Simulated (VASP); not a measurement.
# NaI: single point with PBE

The system is NaI.

```
CELL_PARAMETERS angstrom
4.04054 0.00000 0.00000
0.00000 4.04054 0.00000
0.00000 0.00000 4.04054
ATOMIC_POSITIONS crystal
Na 0.00000 0.00000 0.00000
I 0.50000 0.50000 0.50000
```

```yaml
Program: VASP 6.6.1
Task: single point
Functional: PBE
Potentials_or_basis: VASP PAW PBE potentials, release 64 (Na_pv, I)
Cutoff: 500 eV
k_mesh: 4 × 4 × 4
Occupations: gaussian, width 0.01 eV
Spin: no spin polarisation
Dipole_correction: no
Further_INCAR_settings: ALGO = Normal; EDIFF = 1e-06; NBANDS = 14
```

```json
{
 "Pressure": "0.5 GPa",
 "Band gap on the k mesh": "2.29 eV (least direct gap 2.78 eV)"
}
```

Levels at points of the mesh, in eV from the valence-band top:
| k point | band 5 | band 6 | band 7 | band 8 | band 9 | band 10 |
| --- | --- | --- | --- | --- | --- | --- |
| (0.00, 0.00, 0.00) | -0.65 | -0.65 | -0.65 | 2.29 | 5.58 | 5.58 |
| (0.50, 0.00, 0.00) | -3.27 | -0.32 | -0.32 | 4.63 | 6.28 | 7.05 |
| (0.50, 0.50, 0.00) | -2.59 | -2.59 | 0.00 | 2.78 | 7.00 | 8.25 |
| (0.50, 0.50, 0.50) | -2.10 | -2.10 | -2.10 | 4.17 | 4.17 | 4.17 |

Run time: 3.8 s on 1 thread of AMD EPYC 9R45 96-Core Processor (Zen 5), on a shared host, peak memory 0.13 GiB.

Caveat: spin-orbit coupling is left out, which moves the levels of the heavy elements. A k mesh can miss the band edges.
